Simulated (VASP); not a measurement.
# WS2 (R3m) in VASP: further runs

The runs below take WS2 through electric field gradients, with PBEsol.

Program: VASP 6.6.1. These are calculated values, not measurements. Logs are shortened: lines on timing, memory, paths and dates and some standing lists are left out, and cuts for length are marked.

## Step 1: The cell of the first run

Symmetry: R3m, No. 160, trigonal system. The conventional cell has a = 3.126 Å, b = 3.126 Å, c = 18.490 Å, α = 90.00°, β = 90.00°, γ = 120.00°. W (site symmetry 3m) has 6 S at 2.38 to 2.40 Å and 6 W at 3.13 Å within 3.2 Å. S (site symmetry 3m) has 3 W at 2.38 Å and 7 S at 3.13 Å within 3.2 Å. Within 3.2 Å of S (site symmetry 3m) lie 3 W at 2.40 Å and 7 S at 3.13 Å.

## Step 2: Electric field gradients, PBEsol (equal xx and yy strain of -1 %)

The input, INCAR:

```
SYSTEM = WS2
ALGO = Normal
EDIFF = 1E-8
ENCUT = 400
GGA = PS
GGA_COMPAT = .False.
ISIF = 2
ISMEAR = -1
LASPH = .True.
LCHARG = .False.
LEFG = .True.
LREAL = .False.
LWAVE = .False.
NBANDS = 20
NELM = 120
PREC = Accurate
SIGMA = 0.03
```

The input, KPOINTS:

```
k-points
0
Gamma
  15 15 15
  0 0 0
```

The input, POSCAR:

```
WS2
1.0
    1.5632103805      0.9025199339      6.1633300000
   -1.5632103805      0.9025199339      6.1633300000
    0.0000000000     -1.8050398679      6.1633300000
W S
1 2
Direct
    0.0000000000      0.0000000000      0.0000000000
    0.7503000000      0.7503000000      0.7503000000
    0.5810000000      0.5810000000      0.5810000000
```

Potentials or basis: VASP PAW PBE potentials, release 64 (W_sv, S).

Run with:

```sh
cat potpaw_PBE.64/W_sv/POTCAR potpaw_PBE.64/S/POTCAR > POTCAR
mpirun -np 1 vasp_std > vasp.out
```

OUTCAR:

```text
SYSTEM = WS2
   EDIFF = 1E-8
   ENCUT = 400
   GGA = PS
   ISIF = 2
   ISMEAR = -1
   LASPH = .True.
   LREAL = .False.
   NELM = 120
   PREC = Accurate

 ion  position               nearest neighbor table
   1  0.000  0.000  0.000-   2 2.38   2 2.38   2 2.38   3 2.40   3 2.40   3 2.40
   2  0.750  0.750  0.750-   1 2.38   1 2.38   1 2.38
   3  0.581  0.581  0.581-   1 2.40   1 2.40   1 2.40

  LATTYP: Found a trigonal (rhomboedric) cell.
 ALAT       =     6.4222118942
 COS(alpha) =     0.8815062087

  Lattice vectors:

 A1 = (   1.5632103805,   0.9025199339,   6.1633300000)
 A2 = (  -1.5632103805,   0.9025199339,   6.1633300000)
 A3 = (   0.0000000000,  -1.8050398679,   6.1633300000)

Analysis of symmetry for initial positions (statically):
=====================================================================
 Subroutine PRICEL returns:
 Original cell was already a primitive cell.

 Routine SETGRP: Setting up the symmetry group for a
 trigonal (rhombohedral) supercell.

 Subroutine GETGRP returns: Found  6 space group operations
 (whereof  6 operations were pure point group operations)
 out of a pool of 12 trial point group operations.

The static configuration has the point symmetry C_3v.

Analysis of symmetry for dynamics (positions and initial velocities):
=====================================================================
 Subroutine PRICEL returns:
 Original cell was already a primitive cell.

 Routine SETGRP: Setting up the symmetry group for a
 trigonal (rhombohedral) supercell.

 Subroutine GETGRP returns: Found  6 space group operations
 (whereof  6 operations were pure point group operations)
 out of a pool of 12 trial point group operations.

The dynamic configuration has the point symmetry C_3v.

 Subroutine INISYM returns: Found  6 space group operations
 (whereof  6 operations are pure point group operations),
 and found     1 'primitive' translations

----------------------------------------------------------------------------------------

                                     Primitive cell

  volume of cell :      52.1724

  direct lattice vectors                    reciprocal lattice vectors
     1.563210380  0.902519934  6.163330000     0.319854580  0.184668128  0.054083318
    -1.563210380  0.902519934  6.163330000    -0.319854580  0.184668128  0.054083318
     0.000000000 -1.805039868  6.163330000     0.000000000 -0.369336256  0.054083318

  length of vectors
     6.422211894  6.422211894  6.422211894     0.373275066  0.373275066  0.373275066

  position of ions in fractional coordinates (direct lattice)
     0.000000000  0.000000000  0.000000000
     0.750300000  0.750300000  0.750300000
     0.581000000  0.581000000  0.581000000

  ion indices of the primitive-cell ions
   primitive index   ion index
                 1           1
                 2           2
                 3           3

----------------------------------------------------------------------------------------

 KPOINTS: k-points

Automatic generation of k-mesh.
 Grid dimensions read from file:
 generate k-points for:   15   15   15

 Generating k-lattice:

  Cartesian coordinates                     Fractional coordinates (reciprocal lattice)
     0.021323639  0.012311209  0.003605555     0.066666667  0.000000000  0.000000000
    -0.021323639  0.012311209  0.003605555     0.000000000  0.066666667  0.000000000
     0.000000000 -0.024622417  0.003605555     0.000000000  0.000000000  0.066666667

  Length of vectors
     0.024885004  0.024885004  0.024885004

  Shift w.r.t. Gamma in fractional coordinates (k-lattice)
     0.000000000  0.000000000  0.000000000

 Subroutine IBZKPT returns following result:
 ===========================================

 Found    344 irreducible k-points:

 Following reciprocal coordinates:
            Coordinates               Weight
  0.000000  0.000000  0.000000      1.000000
  0.066667  0.000000  0.000000      6.000000
  0.133333 -0.000000  0.000000      6.000000
  0.200000  0.000000  0.000000      6.000000
  0.266667 -0.000000  0.000000      6.000000
  0.333333  0.000000 -0.000000      6.000000
[... 16 lines left out ...]
  0.133333  0.133333  0.000000      6.000000
  0.200000  0.133333  0.000000     12.000000
 [... further k-points ...]
   k-points           NKPTS =    344   k-points in BZ     NKDIM =    344   number of bands    NBANDS=     20
   number of dos      NEDOS =    301   number of ions     NIONS =      3
   total plane-waves  NPLWV =  74088
   dimension x,y,z NGX =    42 NGY =   42 NGZ =   42
   dimension x,y,z NGXF=    84 NGYF=   84 NGZF=   84
   ions per type =               1   2
   NGX,Y,Z   is equivalent  to a cutoff of  10.87, 10.87, 10.87 a.u.
   NGXF,Y,Z  is equivalent  to a cutoff of  21.74, 21.74, 21.74 a.u.
 SYSTEM =  WS2
   PREC   = accura    normal or accurate (medium, high low for compatibility)
   ISTART =      0    job   : 0-new  1-cont  2-samecut
   ICHARG =      2    charge: 1-file 2-atom 10-const
   ISPIN  =      1    spin polarized calculation?
   LNONCOLLINEAR =      F non collinear calculations
   LSORBIT =      F    spin-orbit coupling
   LASPH  =      T    aspherical Exc in radial PAW
   ENCUT  =  400.0 eV  29.40 Ry    5.42 a.u.  10.47 10.47 10.47*2*pi/ulx,y,z
   NELM   =    120;   NELMIN=  2; NELMDL= -5     # of ELM steps
   EDIFF  = 0.1E-07   stopping-criterion for ELM
   LREAL  =      F    real-space projection
   EDIFFG = 0.1E-06   stopping-criterion for IOM
   NSW    =      0    number of steps for IOM
   IBRION =     -1    ionic relax: 0-MD 1-quasi-New 2-CG
   NFREE  =      0    steps in history (QN), initial steepest desc. (CG)
   ISIF   =      2    stress and relaxation
   ISYM   =      2    0-nonsym 1-usesym 2-fastsym
   POTIM  = 0.5000    time-step for ionic-motion
   TEBEG  =    0.0;   TEEND  =   0.0 temperature during run
   PSTRESS=    0.0 pullay stress
   NELECT =      26.0000    total number of electrons
   NUPDOWN=      -1.0000    fix difference up-down
   EMIN   =  10.00;   EMAX   =-10.00  energy-range for DOS
   EFERMI =   0.00;   METHOD = LEGACY
   ISMEAR =    -1;   SIGMA  =   0.03  broadening in eV -4-tet -1-fermi 0-gaus
   EFERMI_NEDOS =   21; number of points for ismear=-14 and -15
   IALGO  =     38    algorithm
   IMIX   =      4    mixing-type and parameters
     AMIX     =   0.40;   BMIX     =  1.00
     AMIX_MAG =   1.60;   BMIX_MAG =  1.00
  volume/ion in A,a.u.               =      17.39       117.36
  Fermi-wavevector in a.u.,A,eV,Ry     =   1.297933  2.452738 22.920788  1.684630
  Thomas-Fermi vector in A             =   2.429294
   LORBIT       =      0    0 simple, 1 ext, 2 COOP (PROOUT), +10 PAW based schemes
   GGA     = PS    functional components
   LHFCALC =     F    Hartree Fock is set to
   AEXX    =    0.0000 exact exchange contribution
   IVDW    =     0    specifies the selected vdW correction
   LEPSILON=     F    determine dielectric tensor
   LRPA    =     F    only Hartree local field effects (RPA)
 non-spin polarized calculation
  energy-cutoff  :      400.00
  volume of cell :       52.17
 maximum number of plane-waves:       960
 NGX is ok and might be reduce to    42

 number of electron      26.0000002 magnetization

 Free energy of the ion-electron system (eV)
  ---------------------------------------------------
  ext. energy  EPLUGINS =         0.00000000
  ---------------------------------------------------
  free energy    TOTEN  =       -25.25518298 eV

  energy without entropy =      -25.25518298  energy(sigma->0) =      -25.25518298

 E-fermi :   8.0832     XC(G=0): -11.2127

 val. band max:        7.5966248913   @ k =   0.4667   0.4667   0.4667
 cond. band min:       8.6469096266   @ k =  -0.2000   0.1333   0.0000
 fundamental gap:      1.0502847353
 Fermi energy:         8.0832054786

 k-point     1 :       0.0000    0.0000    0.0000
  band No.  band energies     occupation
      1     -66.8969      2.00000
      2     -31.1976      2.00000
      3     -30.9792      2.00000
      4     -30.9792      2.00000
      5      -8.1536      2.00000
      6      -6.1028      2.00000
[... 12 lines left out ...]
     19      15.5430      0.00000
     20      16.0646      0.00000

 k-point     2 :       0.0667    0.0000    0.0000
  band No.  band energies     occupation
      1     -66.8959      2.00000
      2     -31.1943      2.00000
      3     -30.9973      2.00000
      4     -30.9833      2.00000
      5      -8.0727      2.00000
      6      -6.0793      2.00000
[... 12 lines left out ...]
     19      15.8604      0.00000
     20      16.1257      0.00000

 k-point     3 :       0.1333   -0.0000    0.0000
  band No.  band energies     occupation
      1     -66.8932      2.00000
      2     -31.1850      2.00000
      3     -31.0483      2.00000
      4     -30.9951      2.00000
      5      -7.8376      2.00000
      6      -6.0110      2.00000
[... 12 lines left out ...]
     19      16.0696      0.00000
     20      16.6081      0.00000

 k-point     4 :       0.2000    0.0000    0.0000
  band No.  band energies     occupation
      1     -66.8893      2.00000
      2     -31.1712      2.00000
      3     -31.1226      2.00000
      4     -31.0124      2.00000
      5      -7.4701      2.00000
      6      -5.9041      2.00000
[... 12 lines left out ...]
     19      16.1314      0.00000
     20      16.6606      0.00000

 k-point     5 :       0.2667   -0.0000    0.0000
  band No.  band energies     occupation
      1     -66.8848      2.00000
      2     -31.2069      2.00000
      3     -31.1553      2.00000
      4     -31.0322      2.00000
      5      -7.0079      2.00000
      6      -5.7711      2.00000
[... 12 lines left out ...]
     19      15.7149      0.00000
     20      16.2894      0.00000
[... 353 lines left out ...]
      6      -5.9356      2.00000
[... 12 lines left out ...]
     19      16.1315      0.00000
     20      16.7867      0.00000

 k-point    22 :      -0.0667    0.0667    0.0000
  band No.  band energies     occupation
      1     -66.8941      2.00000
      2     -31.1880      2.00000
      3     -31.0313      2.00000
      4     -30.9919      2.00000
      5      -7.9174      2.00000
      6      -6.0278      2.00000
[... 12 lines left out ...]
     19      16.0951      0.00000
     20      16.4476      0.00000

 k-point    23 :       0.1333    0.1333    0.0000
  band No.  band energies     occupation
      1     -66.8933      2.00000
      2     -31.1850      2.00000
      3     -31.0483      2.00000
      4     -30.9951      2.00000
      5      -7.8268      2.00000
      6      -6.0331      2.00000
[... 12 lines left out ...]
     19      16.0963      0.00000
     20      16.6056      0.00000

 k-point    24 :       0.2000    0.1333    0.0000
  band No.  band energies     occupation
      1     -66.8908      2.00000
      2     -31.1765      2.00000
      3     -31.0923      2.00000
      4     -31.0080      2.00000
      5      -7.5972      2.00000
      6      -5.9758      2.00000
[... 12 lines left out ...]
     19      16.1463      0.00000
     20      16.6450      0.00000

 [... further k-points ...]

------------------------ aborting loop because EDIFF is reached ----------------------------------------

  FORCE on cell =-STRESS in cart. coord.  units (eV):
  Direction    XX          YY          ZZ          XY          YZ          ZX
  --------------------------------------------------------------------------------------
  -------------------------------------------------------------------------------------
  Total        0.9999323      0.9999323      0.8472286      0.0000000     -0.0000000     -0.0000000
  in kB       30.7072032     30.7072032     26.0177831      0.0000000     -0.0000000     -0.0000000
  external PRESSURE =      29.1440631 kB  Pullay stress =       0.0000000 kB

 VOLUME and BASIS-vectors are now :
 -----------------------------------------------------------------------------
  energy-cutoff  :      400.00
  volume of cell :       52.17
      direct lattice vectors                 reciprocal lattice vectors
     1.563210380  0.902519934  6.163330000     0.319854580  0.184668128  0.054083318
    -1.563210380  0.902519934  6.163330000    -0.319854580  0.184668128  0.054083318
     0.000000000 -1.805039868  6.163330000     0.000000000 -0.369336256  0.054083318

 POSITION                                       TOTAL-FORCE (eV/Angst)
 -----------------------------------------------------------------------------------
      0.00000      0.00000      0.00000         0.000000      0.000000     -0.630209
      0.00000     -0.00000     13.87304         0.000000     -0.000000      0.501668
      0.00000     -0.00000     10.74268         0.000000     -0.000000      0.128541
 -----------------------------------------------------------------------------------
    total drift:                                0.000000      0.000000      0.000177

  FREE ENERGIE OF THE ION-ELECTRON SYSTEM (eV)
  ---------------------------------------------------
  free  energy   TOTEN  =       -25.2551829831 eV

  energy  without entropy=      -25.2551829829  energy(sigma->0) =      -25.25518298

 Electric field gradients (V/A^2)
---------------------------------------------------------------------
 ion       V_xx      V_yy      V_zz      V_xy      V_xz      V_yz
---------------------------------------------------------------------
   1      76.461    76.461  -152.922     0.000    -0.000     0.000
   2      24.181    24.181   -48.362    -0.000     0.000     0.000
   3      20.266    20.266   -40.533     0.000     0.000     0.000
---------------------------------------------------------------------

 Electric field gradients after diagonalization (V/A^2)
 (convention: |V_zz| > |V_xx| > |V_yy|)
----------------------------------------------------------------------
 ion       V_xx      V_yy      V_zz     asymmetry (V_yy - V_xx)/ V_zz
----------------------------------------------------------------------
   1      76.461    76.461  -152.922       0.000
   2      24.181    24.181   -48.362       0.000
   3      20.266    20.266   -40.533       0.000
----------------------------------------------------------------------

           NMR quadrupolar parameters

 Cq : quadrupolar parameter    Cq=e*Q*V_zz/h
 eta: asymmetry parameters     (V_yy - V_xx)/ V_zz
 Q  : nuclear electric quadrupole moment in mb (millibarn)
----------------------------------------------------------------------
 ion       Cq(MHz)       eta       Q (mb)
----------------------------------------------------------------------
   1      -0.370       0.000       1.000
   2      -0.117       0.000       1.000
   3      -0.098       0.000       1.000
----------------------------------------------------------------------
```

Run time: 23 min. Hardware: 1 thread of Oxide Virtual Turin-like, shared host; peak memory 0.38 GiB.

Results:

```yaml
Free_energy: -25.2552 eV
Pressure: 2.9 GPa
Largest_force: 0.630 eV/Å
Band_gap_on_the_k_mesh: 1.05 eV (least direct gap 2.01 eV)
Largest_electric_field_gradient_by_atom: W -152.9; S -48.4, -40.5 V/Å²
```

Forces on the atoms (eV/Å):
```
W    0.000  0.000 -0.630
S    0.000  0.000  0.502
S    0.000  0.000  0.129
```

Electric field gradients, principal values (V/Å²):
```csv
atom,least,middle,greatest (by size)
1 W,76.461,76.461,-152.922
2 S,24.181,24.181,-48.362
3 S,20.266,20.266,-40.533
```

Caveat: the cell differs from its parent crystal (equal xx and yy strain of -1 %); without QUAD_EFG the Cq values of the log hold for a quadrupole moment of 1 mb, not for the nuclei; the PAW data sets were made with another functional, which shifts forces and pressure a little; spin-orbit coupling is left out, which moves the levels of the heavy elements. A k mesh can miss the band edges.

(Continued in part 2 of 2.)
